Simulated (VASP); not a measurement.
# Si5NiO12 (P1) in VASP: notebook, part 2 of 2

VASP 6.6.1. The steps go on from the part before.

## (3) Single point, PBEsol+U, collinear spin

The input, INCAR:

```
SYSTEM = Si5NiO12
PREC = Accurate
ENCUT = 520
EDIFF = 1E-6
ISMEAR = 0
SIGMA = 0.05
LREAL = Auto
LASPH = .True.
NELM = 150
ALGO = Normal
ISIF = 2
LWAVE = .False.
LCHARG = .False.
ISPIN = 2
MAGMOM = -2.13 0 0 0 0 0 -0.38 -0.01 -0.32 -0.03 -0.03 -0.03 -0.05 -0.01 -0.35 -0.01 -0.37 0
LORBIT = 11
LMAXMIX = 4
LDAU = .True.
LDAUTYPE = 2
LDAUL = 2 -1 -1
LDAUU = 5 0 0
LDAUJ = 0 0 0
LDAUPRINT = 1
GGA = PS
NBANDS = 70
KPAR = 4
```

The input, KPOINTS:

```
regular mesh
0
Gamma
  4 4 3
  0 0 0
```

The input, POSCAR:

```
Si5NiO12
1.0
    9.8327200000      0.0000000000      0.0000000000
   -2.4581800000      4.2576927000      0.0000000000
    0.0000000000      0.0000000000      5.4084000000
Ni Si O
1 5 12
Direct
    0.2276730509      0.0167602132      0.6729315115
    0.7327447177      0.9822286950      0.6596868457
    0.9955031988      0.4569620289      0.3361602475
    0.5019566314      0.4560873913      0.3242791530
    0.2723466675      0.5663218984      0.0193944739
    0.7693824824      0.5215083281      0.9891612292
    0.2005962525      0.3375042496      0.7777810626
    0.7047173918      0.2536846634      0.7758837011
    0.3643616813      0.1172396500      0.4218935507
    0.8583674432      0.1173683190      0.4332581123
    0.4353541174      0.5941417731      0.1126439093
    0.9334413600      0.5751193706      0.1041009841
    0.1428784063      0.4226063247      0.2408122776
    0.6414641766      0.4105526909      0.2103090048
    0.0409574612      0.7049881868      0.5639303615
    0.5676724717      0.7039345913      0.5531612583
    0.3062425160      0.9129617074      0.9362867776
    0.7998856691      0.8507141800      0.8740508076
```

Potentials or basis: VASP PAW PBE potentials, release 64 (Ni, Si, O).

On the command line:

```console
cat potpaw_PBE.64/Ni/POTCAR potpaw_PBE.64/Si/POTCAR potpaw_PBE.64/O/POTCAR > POTCAR
mpirun -np 4 vasp_std > vasp.out
```

OUTCAR:

```text
SYSTEM = Si5NiO12
   PREC = Accurate
   ENCUT = 520
   EDIFF = 1E-6
   ISMEAR = 0
   LREAL = Auto
   LASPH = .True.
   NELM = 150
   ISIF = 2
   ISPIN = 2
   LORBIT = 11
   GGA = PS

 ion  position               nearest neighbor table
   1  0.228  0.017  0.673-   9 1.80  15 1.80  17 1.81   7 1.82   5 3.10   4 3.11
   2  0.733  0.982  0.660-  16 1.62   8 1.62  18 1.62  10 1.63   3 3.03   6 3.04   4 3.04   6 3.06

   3  0.996  0.457  0.336-  10 1.62  13 1.62  12 1.62  15 1.63   2 3.03   5 3.03   6 3.04
   4  0.502  0.456  0.324-  14 1.62   9 1.62  11 1.63  16 1.63   2 3.04   5 3.06   6 3.08   1 3.11

   5  0.272  0.566  0.019-  11 1.62  17 1.63  13 1.63   7 1.64   3 3.03   4 3.06   1 3.10
   6  0.769  0.522  0.989-  18 1.62  14 1.62   8 1.62  12 1.62   2 3.04   3 3.04   2 3.06   4 3.08

   7  0.201  0.338  0.778-   5 1.64   1 1.82
   8  0.705  0.254  0.776-   2 1.62   6 1.62
   9  0.364  0.117  0.422-   4 1.62   1 1.80
  10  0.858  0.117  0.433-   3 1.62   2 1.63
  11  0.435  0.594  0.113-   5 1.62   4 1.63
  12  0.933  0.575  0.104-   6 1.62   3 1.62
  13  0.143  0.423  0.241-   3 1.62   5 1.63
  14  0.641  0.411  0.210-   4 1.62   6 1.62
  15  0.041  0.705  0.564-   3 1.63   1 1.80
  16  0.568  0.704  0.553-   2 1.62   4 1.63
  17  0.306  0.913  0.936-   5 1.63   1 1.81
  18  0.800  0.851  0.874-   6 1.62   2 1.62

  Warning from LATTYP: Monoclinic adjustment (A1->A3, A2->A1, A3->A2)!
  LATTYP: Found a simple orthorhombic cell.
 ALAT       =     4.9163600397
 B/A-ratio  =     1.1000821657
 C/A-ratio  =     1.7320507982

  Lattice vectors:

 A1 = (  -2.4581800000,   4.2576927000,   0.0000000000)
 A2 = (   0.0000000000,   0.0000000000,   5.4084000000)
 A3 = (   7.3745400000,   4.2576927000,   0.0000000000)

Analysis of symmetry for initial positions (statically):
=====================================================================
 Subroutine PRICEL returns:
 Original cell was already a primitive cell.

 Routine SETGRP: Setting up the symmetry group for a
 simple orthorhombic supercell.

[... 255 lines left out ...]
 Fermi energy:         1.2122814486

 spin component 1

 k-point     1 :       0.0000    0.0000    0.0000
  band No.  band energies     occupation
      1     -18.3268      1.00000
      2     -17.5089      1.00000
      3     -17.3645      1.00000
      4     -16.9142      1.00000
      5     -16.6632      1.00000
      6     -16.3070      1.00000
[... 3161 lines left out ...]
     62      11.0306      0.00000
     63      11.1873      0.00000

 [... further k-points ...]

 [bands above 63 left out]

------------------------ aborting loop because EDIFF is reached ----------------------------------------

  FORCE on cell =-STRESS in cart. coord.  units (eV):
  Direction    XX          YY          ZZ          XY          YZ          ZX
  --------------------------------------------------------------------------------------
  -------------------------------------------------------------------------------------
  Total        0.4112508      1.1608759      1.7027210      0.1617826     -0.8730400      0.1349152
  in kB        2.9100505      8.2144706     12.0486196      1.1447897     -6.1777157      0.9546728
  external PRESSURE =       7.7243802 kB  Pullay stress =       0.0000000 kB

 VOLUME and BASIS-vectors are now :
 -----------------------------------------------------------------------------
  energy-cutoff  :      520.00
  volume of cell :      226.42
      direct lattice vectors                 reciprocal lattice vectors
     9.832720000  0.000000000  0.000000000     0.101701259  0.058717248  0.000000000
    -2.458180000  4.257692700  0.000000000     0.000000000  0.234868994  0.000000000
     0.000000000  0.000000000  5.408400000     0.000000000  0.000000000  0.184897567

 POSITION                                       TOTAL-FORCE (eV/Angst)
 -----------------------------------------------------------------------------------
      2.19745      0.07136      3.63948         0.062541     -0.018475     -0.032837
      4.79038      4.18203      3.56785        -0.015589      0.004241     -0.002672
      8.66521      1.94560      1.81809         0.027448     -0.039327     -0.034161
      3.81445      1.94188      1.75383         0.017533      0.029431      0.002839
      1.28579      2.41122      0.10489         0.040686     -0.011362      0.055883
      6.28316      2.22042      5.34978         0.020159      0.016182     -0.008376
[... 10 lines left out ...]
      0.76697      3.88711      5.06381        -0.444191      0.278225     -0.582985
      5.77384      3.62208      4.72722         0.010186      0.025112      0.012676
 -----------------------------------------------------------------------------------
    total drift:                               -0.012743      0.001827      0.001961

  FREE ENERGIE OF THE ION-ELECTRON SYSTEM (eV)
  ---------------------------------------------------
  free  energy   TOTEN  =      -136.8587309966 eV

  energy  without entropy=     -136.8570817169  energy(sigma->0) =     -136.85790636

 total charge

# of ion       s       p       d       tot
------------------------------------------
    1        0.486   0.696   8.163   9.345
    2        0.650   1.003   0.000   1.654
    3        0.656   1.003   0.000   1.660
    4        0.655   1.005   0.000   1.660
    5        0.661   1.007   0.000   1.668
    6        0.649   1.002   0.000   1.652
[... 10 lines left out ...]
   17        1.565   3.481   0.000   5.046
   18        1.547   3.678   0.000   5.226
--------------------------------------------------
tot         22.400  48.996   8.163  79.560

 magnetization (x)

# of ion       s       p       d       tot
------------------------------------------
    1        0.005  -0.058  -2.049  -2.102
    2        0.000   0.000   0.000   0.000
    3       -0.000  -0.002   0.000  -0.002
    4       -0.001  -0.003   0.000  -0.004
    5        0.000  -0.002   0.000  -0.002
    6        0.000  -0.000   0.000  -0.000
[... 10 lines left out ...]
   17       -0.010  -0.349   0.000  -0.359
   18       -0.000  -0.004   0.000  -0.004
--------------------------------------------------
tot         -0.038  -1.592  -2.049  -3.679
```

stdout:

```text
POSCAR found type information on POSCAR NiSiO
 POSCAR found :  3 types and      18 ions
 scaLAPACK will be used
 -----------------------------------------------------------------------------
|                                                                             |
|                                                                             |
|     You enforced a specific xc type in the INCAR file but a different       |
|     I HOPE YOU KNOW WHAT YOU ARE DOING!                                     |
|                                                                             |
 -----------------------------------------------------------------------------

 LDA part: xc-table for (Slater+PW92), standard interpolation
 POSCAR, INCAR and KPOINTS ok, starting setup
 FFT: planning ... GRIDC
 FFT: planning ... GRID_SOFT
 FFT: planning ... GRID
 WAVECAR not read
 entering main loop
```

It took 21 min on 4 MPI ranks of Oxide Virtual Turin-like, shared host; peak memory 0.77 GiB.

Results:

```
Free energy                                           : -136.8587 eV
Pressure                                              : 0.8 GPa
Largest force                                         : 0.843 eV/Å
Band gap on the k mesh                                : 0.10 eV (least direct gap 0.11 eV)
Net moment                                            : -4.00 μB per cell
Site moments                                          : Ni -2.10; Si +0.00, -0.00 (each value once); O -0.37, -0.01, -0.32, -0.03, -0.04, -0.05, -0.34, -0.36, -0.00 (each value once) μB
Valence electrons inside the program's atomic spheres : Ni 9.35; Si 1.65, 1.66, 1.67 (each value once); O 5.03, 5.22, 5.06, 5.21, 5.20, 5.05, 5.23 (each value once)
```

Forces on the atoms (eV/Å):
```
Ni   0.063 -0.018 -0.033
Si  -0.016  0.004 -0.003
Si   0.027 -0.039 -0.034
Si   0.018  0.029  0.003
Si   0.041 -0.011  0.056
Si   0.020  0.016 -0.008
O    0.363 -0.559 -0.320
O   -0.012  0.013 -0.009
O   -0.511 -0.280  0.609
O    0.006 -0.014 -0.012
O    0.014  0.021 -0.013
O    0.025  0.010 -0.001
O    0.016 -0.015 -0.002
O    0.008 -0.012  0.020
O    0.390  0.575  0.310
O   -0.019 -0.023  0.009
O   -0.444  0.278 -0.583
O    0.010  0.025  0.013
```

Stress tensor (GPa, compression positive):
```
 0.29  0.11  0.10
 0.11  0.82 -0.62
 0.10 -0.62  1.20
```

Levels at points of the mesh, in eV from the valence-band top:
Spin up:
| k point | band 45 | band 46 | band 47 | band 48 | band 49 | band 50 | band 51 | band 52 | band 53 | band 54 |
| --- | --- | --- | --- | --- | --- | --- | --- | --- | --- | --- |
| (0.00, 0.00, 0.00) | -0.78 | -0.69 | -0.45 | -0.34 | -0.08 | 0.34 | 1.88 | 1.93 | 2.13 | 5.62 |
| (0.50, 0.00, 0.00) | -0.91 | -0.62 | -0.47 | -0.35 | -0.07 | 0.35 | 1.87 | 1.93 | 2.13 | 6.45 |
| (0.00, 0.50, 0.00) | -0.70 | -0.50 | -0.28 | -0.20 | -0.03 | 0.11 | 1.77 | 1.98 | 2.15 | 7.86 |
| (0.50, 0.50, 0.00) | -0.66 | -0.54 | -0.29 | -0.26 | -0.04 | 0.14 | 1.77 | 1.98 | 2.15 | 7.67 |
Spin down:
| k point | band 50 | band 51 | band 52 | band 53 | band 54 | band 55 | band 56 | band 57 |
| --- | --- | --- | --- | --- | --- | --- | --- | --- |
| (0.00, 0.00, 0.00) | -0.49 | -0.48 | -0.31 | -0.17 | 5.52 | 7.90 | 8.49 | 8.85 |
| (0.50, 0.00, 0.00) | -0.51 | -0.44 | -0.35 | -0.16 | 6.39 | 6.47 | 8.80 | 9.02 |
| (0.00, 0.50, 0.00) | -0.50 | -0.44 | -0.28 | -0.18 | 7.78 | 7.90 | 8.50 | 8.62 |
| (0.50, 0.50, 0.00) | -0.58 | -0.41 | -0.23 | -0.15 | 7.58 | 7.72 | 8.92 | 8.95 |

Eigenvalues of the final occupation matrices:
| site | spin | trace | eigenvalues |
| --- | --- | --- | --- |
| site 1 d | 1 | 3.07 | 0.35 0.44 0.45 0.84 0.99 |
| site 1 d | 2 | 5.13 | 1.00 1.00 1.04 1.04 1.05 |

Caveat: the PAW data sets were made with another functional, which shifts forces and pressure a little; a cell with one magnetic atom can't hold antiferromagnetic order, which such compounds often take.
